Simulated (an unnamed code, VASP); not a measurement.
## Two plane-wave programs on CdO

```xyz
2
Lattice="0.0000 2.3651 2.3651 2.3651 0.0000 2.3651 2.3651 2.3651 0.0000" Properties=species:S:1:pos:R:3 pbc="T T T"
Cd    0.0000    0.0000    0.0000
O     2.3651    2.3651    2.3651
```

Alike in both runs: task single point; functional b88 exchange, pbe correlation; k mesh 10 × 10 × 10; occupations fermi-dirac, width 0.05 eV; no spin polarisation.

|  | VASP | unnamed code |
| --- | --- | --- |
| version | VASP 6.6.1 | unnamed code |
| potentials or method | VASP PAW PBE potentials, release 64 (Cd, O) | unnamed-code PAW |
| plane-wave cutoff (eV) | 600 | 420 |
| valence electrons in the cell | 18 | 26 |

VASP gave:

```
gap on the k mesh at the Fermi level (eV) : none
pressure (GPa)                            : 3.8
```

Problem. What did the unnamed code give for the same quantities?

Solution. gap on the k mesh at the Fermi level (eV): none; pressure (GPa): 2.7.

VASP's potentials were made for PBE, not for b88 exchange, pbe correlation. A gap of «none» marks a metal or a gap that the smearing closes. With one functional, cell and mesh, what is left measures potentials, basis and numerics. VASP's potentials hold 18 valence electrons a cell and the unnamed code's 26, so a difference there can come from the potentials and not from the codes.

How long it took:

|  | VASP | unnamed code |
| --- | --- | --- |
| wall time | not given | 1 s |
| run on | 1 core | 2 threads |
| processor | Intel Xeon 8259CL | Arm Neoverse V1 |
| launch command | `mpirun -np 1 vasp_std > vasp.out` | `dft run input.yaml --threads 2 --pin off --max-ram 5120MiB --backend cpu --events-out ev --progress --plain --runs-dir out` |

Each time is that of a single run on a host shared with other jobs, which can slow it. A run may also have computed things that aren't shown. The unnamed code was a development build. These times show the scale of the cost.
